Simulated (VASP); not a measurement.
# Te2W (v_r1.a) in VASP: single point with PBEsol+D3(BJ)

Aim: the single point of Te2W (v_r1.a) with PBEsol+D3(BJ).

All numbers are computed with VASP 6.6.1; they aren't measurements. Logs are shortened: lines on timing, memory, paths and dates and some standing lists are left out, and cuts for length are marked.

## (1) The cell of the first run

The cell holds a slab with vacuum, 3 atoms: a = 3.421 Å, b = 3.421 Å, c = 25.180 Å, α = 90.00°, β = 90.00°, γ = 120.00°.

## (2) Single point, PBEsol+D3(BJ)

INCAR

```
SYSTEM = Te2W
PREC     = Accurate       ! precision mode
ENCUT    = 400            ! plane-wave cutoff, eV
EDIFF    = 1E-6           ! SCF threshold, eV
ISMEAR   = 0              ! smearing method
SIGMA    = 0.04           ! smearing width, eV
LREAL    = .False.        ! projectors in reciprocal space
LASPH    = .True.         ! aspherical terms in the spheres
NELM     = 120            ! most SCF steps
ALGO     = Normal         ! electronic algorithm
ISIF     = 2              ! what is computed and relaxed
LWAVE    = .False.        ! write WAVECAR
LCHARG   = .False.        ! write CHGCAR
LDIPOL   = .True.       
IDIPOL   = 3            
DIPOL    = 0.5 0.5 0.377
GGA      = PS             ! functional
IVDW     = 12             ! dispersion correction
NBANDS   = 20             ! bands
GGA_COMPAT= .False.      
NELMDL   = -8
```

KPOINTS

```
Automatic mesh
0
Gamma
  12 12 1
  0 0 0
```

POSCAR

```
Te2W
1.0
    3.4211014305      0.0000000000      0.0000000000
   -1.7105507153      2.9627607477      0.0000000000
    0.0000000000      0.0000000000     25.1800000000
Te W
2 1
Direct
    0.6666666667      0.3333333333      0.3044076126
    0.6666666667      0.3333333333      0.4501096529
    0.3333333333      0.6666666667      0.3772458303
```

Potentials or basis: VASP PAW PBE potentials, release 64 (Te, W_sv).

Run with:

```console
$ cat potpaw_PBE.64/Te/POTCAR potpaw_PBE.64/W_sv/POTCAR > POTCAR
$ mpirun -np 1 vasp_std > vasp.out
```

OUTCAR:

```text
SYSTEM = Te2W
   PREC = Accurate
   ENCUT = 400
   EDIFF = 1E-6
   ISMEAR = 0
   LREAL = .False.
   LASPH = .True.
   NELM = 120
   ISIF = 2
   GGA = PS
   IVDW = 12
   NELMDL = -8
 IVDW          = 12

 ion  position               nearest neighbor table
   1  0.667  0.333  0.304-   3 2.70   3 2.70   3 2.70   2 3.67
   2  0.667  0.333  0.450-   3 2.70   3 2.70   3 2.70   1 3.67
   3  0.333  0.667  0.377-   1 2.70   1 2.70   1 2.70   2 2.70   2 2.70   2 2.70

  LATTYP: Found a hexagonal cell.
 ALAT       =     3.4211014305
 C/A-ratio  =     7.3602027042

  Lattice vectors:

 A1 = (   3.4211014305,   0.0000000000,   0.0000000000)
 A2 = (  -1.7105507153,   2.9627607477,   0.0000000000)
 A3 = (   0.0000000000,   0.0000000000,  25.1800000000)

Analysis of symmetry for initial positions (statically):
=====================================================================
 Subroutine PRICEL returns:
 Original cell was already a primitive cell.

 Routine SETGRP: Setting up the symmetry group for a
 hexagonal supercell.

 Subroutine GETGRP returns: Found  6 space group operations
 (whereof  6 operations were pure point group operations)
 out of a pool of 24 trial point group operations.

The static configuration has the point symmetry C_3v.

Analysis of symmetry for dynamics (positions and initial velocities):
=====================================================================
 Subroutine PRICEL returns:
 Original cell was already a primitive cell.

 Routine SETGRP: Setting up the symmetry group for a
 hexagonal supercell.

 Subroutine GETGRP returns: Found  6 space group operations
 (whereof  6 operations were pure point group operations)
 out of a pool of 24 trial point group operations.

The dynamic configuration has the point symmetry C_3v.

 Subroutine INISYM returns: Found  6 space group operations
 (whereof  6 operations are pure point group operations),
 and found     1 'primitive' translations

----------------------------------------------------------------------------------------

                                     Primitive cell

  volume of cell :     255.2221

  direct lattice vectors                    reciprocal lattice vectors
     3.421101430  0.000000000  0.000000000     0.292303523  0.168761518  0.000000000
    -1.710550715  2.962760748  0.000000000     0.000000000  0.337523035  0.000000000
     0.000000000  0.000000000 25.180000000     0.000000000  0.000000000  0.039714059

  length of vectors
     3.421101430  3.421101430 25.180000000     0.337523035  0.337523035  0.039714059

  position of ions in fractional coordinates (direct lattice)
     0.666666667  0.333333333  0.304407613
     0.666666667  0.333333333  0.450109653
     0.333333333  0.666666667  0.377245830

  ion indices of the primitive-cell ions
   primitive index   ion index
                 1           1
                 2           2
                 3           3

----------------------------------------------------------------------------------------

 KPOINTS: Automatic mesh

Automatic generation of k-mesh.
 Grid dimensions read from file:
 generate k-points for:   12   12    1

 Generating k-lattice:

  Cartesian coordinates                     Fractional coordinates (reciprocal lattice)
     0.024358627  0.014063460  0.000000000     0.083333333  0.000000000  0.000000000
     0.000000000  0.028126920  0.000000000     0.000000000  0.083333333  0.000000000
     0.000000000  0.000000000  0.039714059     0.000000000  0.000000000  1.000000000

  Length of vectors
     0.028126920  0.028126920  0.039714059

  Shift w.r.t. Gamma in fractional coordinates (k-lattice)
     0.000000000  0.000000000  0.000000000

 Subroutine IBZKPT returns following result:
 ===========================================

 Found     19 irreducible k-points:

 Following reciprocal coordinates:
            Coordinates               Weight
  0.000000  0.000000  0.000000      1.000000
  0.083333 -0.000000  0.000000      6.000000
  0.166667 -0.000000  0.000000      6.000000
  0.250000  0.000000  0.000000      6.000000
  0.333333  0.000000  0.000000      6.000000
  0.416667  0.000000  0.000000      6.000000
[... 11 lines left out ...]
  0.333333  0.250000  0.000000     12.000000
  0.333333  0.333333  0.000000      2.000000
   k-points           NKPTS =     19   k-points in BZ     NKDIM =     19   number of bands    NBANDS=     20
   number of dos      NEDOS =    301   number of ions     NIONS =      3
   total plane-waves  NPLWV =  96768
   dimension x,y,z NGX =    24 NGY =   24 NGZ =  168
   dimension x,y,z NGXF=    48 NGYF=   48 NGZF=  336
   ions per type =               2   1
   NGX,Y,Z   is equivalent  to a cutoff of  11.66, 11.66, 11.09 a.u.
   NGXF,Y,Z  is equivalent  to a cutoff of  23.33, 23.33, 22.18 a.u.
 SYSTEM =  Te2W
   PREC   = accura    normal or accurate (medium, high low for compatibility)
   ISTART =      0    job   : 0-new  1-cont  2-samecut
   ICHARG =      2    charge: 1-file 2-atom 10-const
   ISPIN  =      1    spin polarized calculation?
   LNONCOLLINEAR =      F non collinear calculations
   LSORBIT =      F    spin-orbit coupling
   LASPH  =      T    aspherical Exc in radial PAW
   ENCUT  =  400.0 eV  29.40 Ry    5.42 a.u.   5.58  5.58 41.06*2*pi/ulx,y,z
   NELM   =    120;   NELMIN=  2; NELMDL= -8     # of ELM steps
   EDIFF  = 0.1E-05   stopping-criterion for ELM
   LREAL  =      F    real-space projection
   EDIFFG = 0.1E-04   stopping-criterion for IOM
   NSW    =      0    number of steps for IOM
   IBRION =     -1    ionic relax: 0-MD 1-quasi-New 2-CG
   NFREE  =      0    steps in history (QN), initial steepest desc. (CG)
   ISIF   =      2    stress and relaxation
   ISYM   =      2    0-nonsym 1-usesym 2-fastsym
   POTIM  = 0.5000    time-step for ionic-motion
   TEBEG  =    0.0;   TEEND  =   0.0 temperature during run
   PSTRESS=    0.0 pullay stress
   NELECT =      26.0000    total number of electrons
   NUPDOWN=      -1.0000    fix difference up-down
   EMIN   =  10.00;   EMAX   =-10.00  energy-range for DOS
   EFERMI =   0.00;   METHOD = LEGACY
   ISMEAR =     0;   SIGMA  =   0.04  broadening in eV -4-tet -1-fermi 0-gaus
   EFERMI_NEDOS =   21; number of points for ismear=-14 and -15
   IALGO  =     38    algorithm
   IMIX   =      4    mixing-type and parameters
     AMIX     =   0.40;   BMIX     =  1.00
     AMIX_MAG =   1.60;   BMIX_MAG =  1.00
  volume/ion in A,a.u.               =      85.07       574.11
  Fermi-wavevector in a.u.,A,eV,Ry     =   0.764586  1.444859  7.953860  0.584592
  Thomas-Fermi vector in A             =   1.864520
   LORBIT       =      0    0 simple, 1 ext, 2 COOP (PROOUT), +10 PAW based schemes
   GGA     = PS    functional components
   LHFCALC =     F    Hartree Fock is set to
   AEXX    =    0.0000 exact exchange contribution
   IVDW    =    12    specifies the selected vdW correction
   LEPSILON=     F    determine dielectric tensor
   LRPA    =     F    only Hartree local field effects (RPA)
 non-spin polarized calculation
 Gauss-broadening in eV      SIGMA  =   0.04
  energy-cutoff  :      400.00
  volume of cell :      255.22
 maximum number of plane-waves:      4727
 NGX is ok and might be reduce to    24
   NGX = 11   NGY = 11   NGZ = 83

 dipolmoment           0.000000      0.000000      0.000020 electrons x Angstroem

 number of electron      26.0000002 magnetization

 dipolmoment           0.000000      0.000000     -0.000044 electrons x Angstroem

 Free energy of the ion-electron system (eV)
  ---------------------------------------------------
  ext. energy  EPLUGINS =         0.00000000
  ---------------------------------------------------
  free energy    TOTEN  =       -20.99840164 eV

  energy without entropy =      -20.99840164  energy(sigma->0) =      -20.99840164

 E-fermi :  -0.8129     XC(G=0):  -3.4829

 val. band max:       -1.0348088296   @ k =   0.3333   0.3333   0.0000
 cond. band min:       0.2565313964   @ k =   0.1667   0.1667   0.0000
 fundamental gap:      1.2913402260
 Fermi energy:        -0.8128800351

 k-point     1 :       0.0000    0.0000    0.0000
  band No.  band energies     occupation
      1     -74.7759      2.00000
      2     -39.0727      2.00000
      3     -38.9280      2.00000
      4     -38.9280      2.00000
      5     -14.4997      2.00000
      6     -13.3234      2.00000
[... 12 lines left out ...]
     19       3.2864      0.00000
     20       3.8034      0.00000

 k-point     2 :       0.0833   -0.0000    0.0000
  band No.  band energies     occupation
      1     -74.7755      2.00000
      2     -39.0706      2.00000
      3     -38.9383      2.00000
      4     -38.9304      2.00000
      5     -14.3842      2.00000
      6     -13.2457      2.00000
[... 12 lines left out ...]
     19       3.4173      0.00000
     20       3.9396      0.00000

 k-point     3 :       0.1667   -0.0000    0.0000
  band No.  band energies     occupation
      1     -74.7745      2.00000
      2     -39.0649      2.00000
      3     -38.9662      2.00000
      4     -38.9371      2.00000
      5     -14.0467      2.00000
      6     -13.0192      2.00000
[... 12 lines left out ...]
     19       3.7911      0.00000
     20       4.2850      0.00000

 k-point     4 :       0.2500    0.0000    0.0000
  band No.  band energies     occupation
      1     -74.7730      2.00000
      2     -39.0571      2.00000
      3     -39.0041      2.00000
      4     -38.9461      2.00000
      5     -13.5175      2.00000
      6     -12.6669      2.00000
[... 314 lines left out ...]
 k-point    18 :       0.3333    0.2500    0.0000
  band No.  band energies     occupation
      1     -74.7696      2.00000
      2     -39.0531      2.00000
      3     -39.0386      2.00000
      4     -39.0076      2.00000
      5     -11.6619      2.00000
      6     -11.4866      2.00000
[... 12 lines left out ...]
     19       4.7880      0.00000
     20       5.9996      0.00000

 k-point    19 :       0.3333    0.3333    0.0000
  band No.  band energies     occupation
      1     -74.7694      2.00000
      2     -39.0413      2.00000
      3     -39.0376      2.00000
      4     -39.0257      2.00000
      5     -11.5206      2.00000
      6     -11.3966      2.00000
[... 12 lines left out ...]
     19       4.2093      0.00000
     20       6.0359      0.00000

------------------------ aborting loop because EDIFF is reached ----------------------------------------

 vacuum level on the upper side and lower side of the slab       (xc-potential included)        -0.009        -0.008

 Edisp (eV)   -1.09926

 E8    (eV) :    -0.7915

  FORCE on cell =-STRESS in cart. coord.  units (eV):
  Direction    XX          YY          ZZ          XY          YZ          ZX
  --------------------------------------------------------------------------------------
  -------------------------------------------------------------------------------------
  Total       0.75617     0.75617     0.22311    -0.00000    -0.00000     0.00000
  in kB       4.74693     4.74693     1.40057    -0.00000    -0.00000     0.00000
  external pressure =        3.63 kB  Pullay stress =        0.00 kB

 VOLUME and BASIS-vectors are now :
 -----------------------------------------------------------------------------
  energy-cutoff  :      400.00
  volume of cell :      255.22
      direct lattice vectors                 reciprocal lattice vectors
     3.421101430  0.000000000  0.000000000     0.292303523  0.168761518  0.000000000
    -1.710550715  2.962760748  0.000000000     0.000000000  0.337523035  0.000000000
     0.000000000  0.000000000 25.180000000     0.000000000  0.000000000  0.039714059

 POSITION                                       TOTAL-FORCE (eV/Angst)
 -----------------------------------------------------------------------------------
      1.71055      0.98759      7.66498         0.000000     -0.000000     -0.071119
      1.71055      0.98759     11.33376        -0.000000      0.000000      0.063397
     -0.00000      1.97517      9.49905         0.000000      0.000000      0.007722
 -----------------------------------------------------------------------------------
    total drift:                                0.000000     -0.000000     -0.001026

  FREE ENERGIE OF THE ION-ELECTRON SYSTEM (eV)
  ---------------------------------------------------
  free  energy   TOTEN  =       -22.0976568290 eV

  energy  without entropy=      -22.0976568290  energy(sigma->0) =      -22.09765683

 vacuum level on the upper side and lower side of the slab         3.658         3.659
```

It took 89 s on 1 thread of AMD EPYC 9R14 (Zen 4), shared host; peak memory 0.29 GiB.

What came out:

```yaml
Free_energy: -22.0977 eV
Largest_force: 0.071 eV/Å
Band_gap_on_the_k_mesh: 1.29 eV, indirect (least direct gap 1.46 eV)
Dispersion_energy_per_atom: -0.366 eV
```

Forces in eV/Å, atoms in the order of the input:
```
Te   0.000  0.000 -0.071
Te   0.000  0.000  0.063
W    0.000  0.000  0.008
```

Levels at points of the mesh, in eV from the valence-band top:
```tsv
k point	band 9	band 10	band 11	band 12	band 13	band 14	band 15	band 16	band 17	band 18
(0.00, 0.00, 0.00)	-1.66	-1.66	-0.84	-0.68	-0.68	3.54	3.54	3.83	3.83	4.02
(0.50, 0.00, 0.00)	-3.74	-2.40	-2.02	-1.08	-0.20	2.14	2.18	3.25	3.52	4.23
```

Caveat: the PAW data sets were made with another functional, which shifts forces and pressure a little; spin-orbit coupling is left out, which moves the levels of the heavy elements.
